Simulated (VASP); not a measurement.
Write the native input for VASP 6.6.1 that does the following.

| Property | Result |
| --- | --- |
| Task | single point |
| Functional | PBEsol |
| Potentials or basis | VASP PAW PBE potentials, release 64 (Cr_pv) |
| Cutoff | 500 eV |
| k mesh | 9 × 9 × 9 |
| Occupations | gaussian, width 0.1 eV |
| Spin | collinear spin, ferromagnetic start |
| Starting moments | [3.45, 3.45] μB |
| Fixed moment | 7.2 μB |
| Dipole correction | no |
| Further INCAR settings | ALGO = Normal; EDIFF = 1e-06; NBANDS = 23 |

The structure of Cr lies in POSCAR:

```
Cr
1.0
    2.9689000000      0.0000000000      0.0000000000
    0.0000000000      2.9689000000      0.0000000000
    0.0000000000      0.0000000000      2.9689000000
Cr
2
Direct
    0.0000000000      0.0000000000      0.0000000000
    0.5000000000      0.5000000000      0.5000000000
```

One way to write it, as run:

INCAR

```
SYSTEM = Cr
PREC = Accurate
ENCUT = 500
EDIFF = 1E-6
ISMEAR = 0
SIGMA = 0.1
LREAL = .FALSE.
LASPH = .TRUE.
NELM = 200
ALGO = Normal
ISIF = 2
LWAVE = .FALSE.
LCHARG = .FALSE.
ISPIN = 2
MAGMOM = 3.45 3.45
LORBIT = 11
NUPDOWN = 7.2
LMAXMIX = 4
GGA = PS
NBANDS = 23
GGA_COMPAT = .FALSE.
```

KPOINTS

```
regular mesh
0
G
  9 9 9
  0 0 0
```

Potentials or basis: VASP PAW PBE potentials, release 64 (Cr_pv).

Command:

```sh
$ cat potpaw_PBE.64/Cr_pv/POTCAR > POTCAR
$ mpirun -np 1 vasp_std > vasp.out
```

It gave:

```json
{"Pressure": "33.8 GPa", "Net moment": "7.20 μB per cell", "Site moments": "Cr +3.29 μB", "Valence electrons inside the program's atomic spheres": "Cr 10.90"}
```

Caveat: the cell stands under pressure; the PAW data sets were made with another functional, which shifts forces and pressure a little; the total moment is fixed, so each spin has its own Fermi level and the state may be an excited one.

It took 55 s on 1 thread of Intel Xeon 8481C (shared host), peak memory 0.16 GiB.
